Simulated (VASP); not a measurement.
# Ga3AsP2 (I-4m2) in VASP: single point with PBE

Aim: the single point of Ga3AsP2 with PBE.

All numbers are computed with VASP 6.6.1; they aren't measurements. Logs are shortened: lines on timing, memory, paths and dates and some standing lists are left out, and cuts for length are marked.

### 1 The cell of the first run

It takes space group I-4m2 (No. 119, tetragonal). Conventional cell: a = 3.904 Å, b = 3.904 Å, c = 16.568 Å, α = 90.00°, β = 90.00°, γ = 90.00°. P (site symmetry 2mm) has 4 Ga at 2.37 Å within 3.1 Å. Within 3.1 Å of Ga (site symmetry -4m2) lie 4 P at 2.37 Å. Ga (site symmetry 2mm) has 2 P at 2.37 Å and 2 As at 2.43 Å within 3.1 Å. As (site symmetry -4m2) has 4 Ga at 2.43 Å within 3.2 Å.

### 2 Single point, PBE

File INCAR:

```
PREC     = Accurate       # precision mode
ENCUT    = 520            # plane-wave cutoff, eV
EDIFF    = 1E-6           # SCF threshold, eV
ISMEAR   = -1             # smearing method
SIGMA    = 0.02           # smearing width, eV
LREAL    = F              # projectors in reciprocal space
LASPH    = T              # aspherical terms in the spheres
NELM     = 100            # most SCF steps
ALGO     = Normal         # electronic algorithm
ISIF     = 2              # what is computed and relaxed
LWAVE    = F              # write WAVECAR
LCHARG   = F              # write CHGCAR
GGA      = PE             # functional
NBANDS   = 36             # bands
```

File KPOINTS:

```
Automatic mesh
0
Gamma
  10 10 10
```

File POSCAR:

```
Ga3AsP2
1.0
   -1.9521834641      1.9521834641      8.2840718358
    1.9521834641     -1.9521834641      8.2840718358
    1.9521834641      1.9521834641     -8.2840718358
P Ga As
2 3 1
Direct
    0.1685373031      0.1685373031      0.0000000000
    0.8314626969      0.8314626969      0.0000000000
    0.7500000000      0.2500000000      0.5000000000
    0.4127930492      0.9127930492      0.5000000000
    0.0872069508      0.5872069508      0.5000000000
    0.5000000000      0.5000000000      0.0000000000
```

Potentials or basis: VASP PAW PBE potentials, release 64 (P, Ga_d, As).

On the command line:

```sh
> cat potpaw_PBE.64/P/POTCAR potpaw_PBE.64/Ga_d/POTCAR potpaw_PBE.64/As/POTCAR > POTCAR
> mpirun -np 1 vasp_std > vasp.out
```

OUTCAR:

```text
PREC = Accurate
   ENCUT = 520
   EDIFF = 1E-6
   ISMEAR = -1
   LREAL = F
   LASPH = T
   NELM = 100
   ISIF = 2
   GGA = PE

 ion  position               nearest neighbor table
   1  0.169  0.169  0.000-   5 2.37   5 2.37   3 2.37   3 2.37
   2  0.831  0.831  0.000-   4 2.37   4 2.37   3 2.37   3 2.37
   3  0.750  0.250  0.500-   2 2.37   1 2.37   2 2.37   1 2.37
   4  0.413  0.913  0.500-   2 2.37   2 2.37   6 2.43   6 2.43
   5  0.087  0.587  0.500-   1 2.37   1 2.37   6 2.43   6 2.43
   6  0.500  0.500  0.000-   5 2.43   4 2.43   5 2.43   4 2.43

  LATTYP: Found a body centered tetragonal cell.
 ALAT       =     3.9043669282
 C/A-ratio  =     4.2434904240

  Lattice vectors:

 A1 = (  -1.9521834641,   1.9521834641,   8.2840718358)
 A2 = (   1.9521834641,  -1.9521834641,   8.2840718358)
 A3 = (   1.9521834641,   1.9521834641,  -8.2840718358)

Analysis of symmetry for initial positions (statically):
=====================================================================
 Subroutine PRICEL returns:
 Original cell was already a primitive cell.

 Routine SETGRP: Setting up the symmetry group for a
 body centered tetragonal supercell.

 Subroutine GETGRP returns: Found  8 space group operations
 (whereof  8 operations were pure point group operations)
 out of a pool of 16 trial point group operations.

The static configuration has the point symmetry D_2d.

Analysis of symmetry for dynamics (positions and initial velocities):
=====================================================================
 Subroutine PRICEL returns:
 Original cell was already a primitive cell.

 Routine SETGRP: Setting up the symmetry group for a
 body centered tetragonal supercell.

 Subroutine GETGRP returns: Found  8 space group operations
 (whereof  8 operations were pure point group operations)
 out of a pool of 16 trial point group operations.

The dynamic configuration has the point symmetry D_2d.

 Subroutine INISYM returns: Found  8 space group operations
 (whereof  8 operations are pure point group operations),
 and found     1 'primitive' translations

----------------------------------------------------------------------------------------

                                     Primitive cell

  volume of cell :     126.2831

  direct lattice vectors                    reciprocal lattice vectors
    -1.952183464  1.952183464  8.284071836     0.000000000  0.256123469  0.060356792
     1.952183464 -1.952183464  8.284071836     0.256123469  0.000000000  0.060356792
     1.952183464  1.952183464 -8.284071836     0.256123469  0.256123469  0.000000000

  length of vectors
     8.732003592  8.732003592  8.732003592     0.263139076  0.263139076  0.362213283

  position of ions in fractional coordinates (direct lattice)
     0.168537303  0.168537303  0.000000000
     0.831462697  0.831462697  0.000000000
     0.750000000  0.250000000  0.500000000
     0.412793049  0.912793049  0.500000000
     0.087206951  0.587206951  0.500000000
     0.500000000  0.500000000  0.000000000

  ion indices of the primitive-cell ions
   primitive index   ion index
                 1           1
                 2           2
                 3           3
                 4           4
                 5           5
                 6           6

----------------------------------------------------------------------------------------

 KPOINTS: Automatic mesh

Automatic generation of k-mesh.
 Grid dimensions read from file:
 generate k-points for:   10   10   10

 Generating k-lattice:

  Cartesian coordinates                     Fractional coordinates (reciprocal lattice)
     0.000000000  0.025612347  0.006035679     0.100000000  0.000000000 -0.000000000
     0.025612347  0.000000000  0.006035679     0.000000000  0.100000000 -0.000000000
     0.025612347  0.025612347  0.000000000     0.000000000  0.000000000  0.100000000

  Length of vectors
     0.026313908  0.026313908  0.036221328

  Shift w.r.t. Gamma in fractional coordinates (k-lattice)
     0.000000000  0.000000000  0.000000000

 Subroutine IBZKPT returns following result:
 ===========================================

 Found    102 irreducible k-points:

 Following reciprocal coordinates:
            Coordinates               Weight
  0.000000  0.000000  0.000000      1.000000
  0.100000 -0.000000  0.000000      8.000000
  0.200000 -0.000000  0.000000      8.000000
  0.300000 -0.000000  0.000000      8.000000
  0.400000 -0.000000  0.000000      8.000000
  0.500000  0.000000  0.000000      4.000000
[... 16 lines left out ...]
  0.300000  0.300000  0.000000      8.000000
  0.400000  0.300000  0.000000     16.000000
 [... further k-points ...]
   k-points           NKPTS =    102   k-points in BZ     NKDIM =    102   number of bands    NBANDS=     36
   number of dos      NEDOS =    301   number of ions     NIONS =      6
   total plane-waves  NPLWV = 343000
   dimension x,y,z NGX =    70 NGY =   70 NGZ =   70
   dimension x,y,z NGXF=   140 NGYF=  140 NGZF=  140
   ions per type =               2   3   1
   NGX,Y,Z   is equivalent  to a cutoff of  13.33, 13.33, 13.33 a.u.
   NGXF,Y,Z  is equivalent  to a cutoff of  26.65, 26.65, 26.65 a.u.
 SYSTEM =  unknown system
   PREC   = accura    normal or accurate (medium, high low for compatibility)
   ISTART =      0    job   : 0-new  1-cont  2-samecut
   ICHARG =      2    charge: 1-file 2-atom 10-const
   ISPIN  =      1    spin polarized calculation?
   LNONCOLLINEAR =      F non collinear calculations
   LSORBIT =      F    spin-orbit coupling
   LASPH  =      T    aspherical Exc in radial PAW
   ENCUT  =  520.0 eV  38.22 Ry    6.18 a.u.  16.24 16.24 16.24*2*pi/ulx,y,z
   NELM   =    100;   NELMIN=  2; NELMDL= -5     # of ELM steps
   EDIFF  = 0.1E-05   stopping-criterion for ELM
   LREAL  =      F    real-space projection
   EDIFFG = 0.1E-04   stopping-criterion for IOM
   NSW    =      0    number of steps for IOM
   IBRION =     -1    ionic relax: 0-MD 1-quasi-New 2-CG
   NFREE  =      0    steps in history (QN), initial steepest desc. (CG)
   ISIF   =      2    stress and relaxation
   ISYM   =      2    0-nonsym 1-usesym 2-fastsym
   POTIM  = 0.5000    time-step for ionic-motion
   TEBEG  =    0.0;   TEEND  =   0.0 temperature during run
   PSTRESS=    0.0 pullay stress
   NELECT =      54.0000    total number of electrons
   NUPDOWN=      -1.0000    fix difference up-down
   EMIN   =  10.00;   EMAX   =-10.00  energy-range for DOS
   EFERMI =   0.00;   METHOD = LEGACY
   ISMEAR =    -1;   SIGMA  =   0.02  broadening in eV -4-tet -1-fermi 0-gaus
   EFERMI_NEDOS =   21; number of points for ismear=-14 and -15
   IALGO  =     38    algorithm
   IMIX   =      4    mixing-type and parameters
     AMIX     =   0.40;   BMIX     =  1.00
     AMIX_MAG =   1.60;   BMIX_MAG =  1.00
  volume/ion in A,a.u.               =      21.05       142.03
  Fermi-wavevector in a.u.,A,eV,Ry     =   1.233363  2.330719 20.696981  1.521185
  Thomas-Fermi vector in A             =   2.368097
   LORBIT       =      0    0 simple, 1 ext, 2 COOP (PROOUT), +10 PAW based schemes
   GGA     = PE    functional components
   LHFCALC =     F    Hartree Fock is set to
   AEXX    =    0.0000 exact exchange contribution
   IVDW    =     0    specifies the selected vdW correction
   LEPSILON=     F    determine dielectric tensor
   LRPA    =     F    only Hartree local field effects (RPA)
 non-spin polarized calculation
  energy-cutoff  :      520.00
  volume of cell :      126.28
 maximum number of plane-waves:      3426
 NGX is ok and might be reduce to    70
   NGX = 33   NGY = 33   NGZ = 33

 number of electron      54.0000000 magnetization

 Free energy of the ion-electron system (eV)
  ---------------------------------------------------
  ext. energy  EPLUGINS =         0.00000000
  ---------------------------------------------------
  free energy    TOTEN  =       -26.44743752 eV

  energy without entropy =      -26.44743752  energy(sigma->0) =      -26.44743752

 E-fermi :   4.7888     XC(G=0):  -9.7428

 val. band max:        4.4110894418   @ k =   0.0000   0.0000   0.0000
 cond. band min:       5.7166703986   @ k =   0.0000   0.0000   0.0000
 fundamental gap:      1.3055809568
 Fermi energy:         4.7888221511

 k-point     1 :       0.0000    0.0000    0.0000
  band No.  band energies     occupation
      1     -10.3593      2.00000
      2     -10.3431      2.00000
      3     -10.2652      2.00000
      4     -10.2652      2.00000
      5     -10.2591      2.00000
      6     -10.2187      2.00000
[... 28 lines left out ...]
     35       8.2963      0.00000
     36      12.4354      0.00000

 k-point     2 :       0.1000   -0.0000    0.0000
  band No.  band energies     occupation
      1     -10.3583      2.00000
      2     -10.3409      2.00000
      3     -10.2710      2.00000
      4     -10.2638      2.00000
      5     -10.2567      2.00000
      6     -10.2224      2.00000
[... 28 lines left out ...]
     35       8.6588      0.00000
     36      11.3134      0.00000

 k-point     3 :       0.2000   -0.0000    0.0000
  band No.  band energies     occupation
      1     -10.3556      2.00000
      2     -10.3372      2.00000
      3     -10.2865      2.00000
      4     -10.2602      2.00000
      5     -10.2504      2.00000
      6     -10.2298      2.00000
[... 28 lines left out ...]
     35       9.5573      0.00000
     36      10.2925      0.00000
[... 742 lines left out ...]
 k-point    23 :       0.3000    0.3000    0.0000
  band No.  band energies     occupation
      1     -10.3588      2.00000
      2     -10.3428      2.00000
      3     -10.3404      2.00000
      4     -10.2404      2.00000
      5     -10.2299      2.00000
      6     -10.2247      2.00000
[... 28 lines left out ...]
     35      10.3545      0.00000
     36      10.8908      0.00000

 k-point    24 :       0.4000    0.3000    0.0000
  band No.  band energies     occupation
      1     -10.3626      2.00000
      2     -10.3526      2.00000
      3     -10.3476      2.00000
      4     -10.2347      2.00000
      5     -10.2269      2.00000
      6     -10.2206      2.00000
[... 28 lines left out ...]
     35      10.6574      0.00000
     36      11.3233      0.00000

 [... further k-points ...]

------------------------ aborting loop because EDIFF is reached ----------------------------------------

  FORCE on cell =-STRESS in cart. coord.  units (eV):
  Direction    XX          YY          ZZ          XY          YZ          ZX
  --------------------------------------------------------------------------------------
  -------------------------------------------------------------------------------------
  Total        2.0836422      2.0836422      2.1155062      0.0000000     -0.0000000      0.0000000
  in kB       26.4355658     26.4355658     26.8398315      0.0000000     -0.0000000      0.0000000
  external PRESSURE =      26.5703210 kB  Pullay stress =       0.0000000 kB

 VOLUME and BASIS-vectors are now :
 -----------------------------------------------------------------------------
  energy-cutoff  :      520.00
  volume of cell :      126.28
      direct lattice vectors                 reciprocal lattice vectors
    -1.952183464  1.952183464  8.284071836     0.000000000  0.256123469  0.060356792
     1.952183464 -1.952183464  8.284071836     0.256123469  0.000000000  0.060356792
     1.952183464  1.952183464 -8.284071836     0.256123469  0.256123469  0.000000000

 POSITION                                       TOTAL-FORCE (eV/Angst)
 -----------------------------------------------------------------------------------
      0.00000      0.00000      2.79235         0.000000      0.000000      0.007040
      0.00000      0.00000     13.77579         0.000000     -0.000000     -0.007040
      0.00000      1.95218      4.14204         0.000000      0.000000     -0.000000
      1.95218      0.00000      6.83921        -0.000000     -0.000000     -0.076225
      1.95218      0.00000      1.44486        -0.000000      0.000000      0.076225
      0.00000      0.00000      8.28407         0.000000      0.000000     -0.000000
 -----------------------------------------------------------------------------------
    total drift:                               -0.000002      0.000002      0.000000

  FREE ENERGIE OF THE ION-ELECTRON SYSTEM (eV)
  ---------------------------------------------------
  free  energy   TOTEN  =       -26.4474375240 eV

  energy  without entropy=      -26.4474375240  energy(sigma->0) =      -26.44743752
```

It took 27 min on 1 thread of Intel Xeon Platinum 8259CL at 2.50GHz (Skylake/Cascade Lake), shared host; peak memory 0.95 GiB.

What came out:

| Quantity | Value |
| --- | --- |
| Free energy | -26.4474 eV |
| Pressure | 2.7 GPa |
| Largest force | 0.076 eV/Å |
| Band gap on the k mesh | 1.31 eV |

Forces on the atoms (eV/Å):
```
P    0.000  0.000  0.007
P    0.000  0.000 -0.007
Ga   0.000  0.000  0.000
Ga   0.000  0.000 -0.076
Ga   0.000  0.000  0.076
As   0.000  0.000  0.000
```

Levels at points of the mesh, in eV from the valence-band top:
| k point | band 24 | band 25 | band 26 | band 27 | band 28 | band 29 | band 30 | band 31 |
| --- | --- | --- | --- | --- | --- | --- | --- | --- |
| (0.00, 0.00, 0.00) | -2.10 | -0.04 | 0.00 | 0.00 | 1.31 | 1.57 | 1.72 | 2.75 |
| (0.50, 0.00, 0.00) | -1.41 | -1.38 | -1.16 | -0.80 | 1.39 | 2.63 | 2.87 | 4.57 |
| (0.50, 0.50, 0.00) | -3.29 | -3.26 | -2.70 | -2.69 | 1.54 | 1.74 | 3.39 | 3.40 |
| (0.50, 0.50, 0.50) | -1.21 | -1.21 | -0.83 | -0.83 | 1.55 | 1.66 | 2.48 | 2.92 |

A k mesh can miss the band edges.
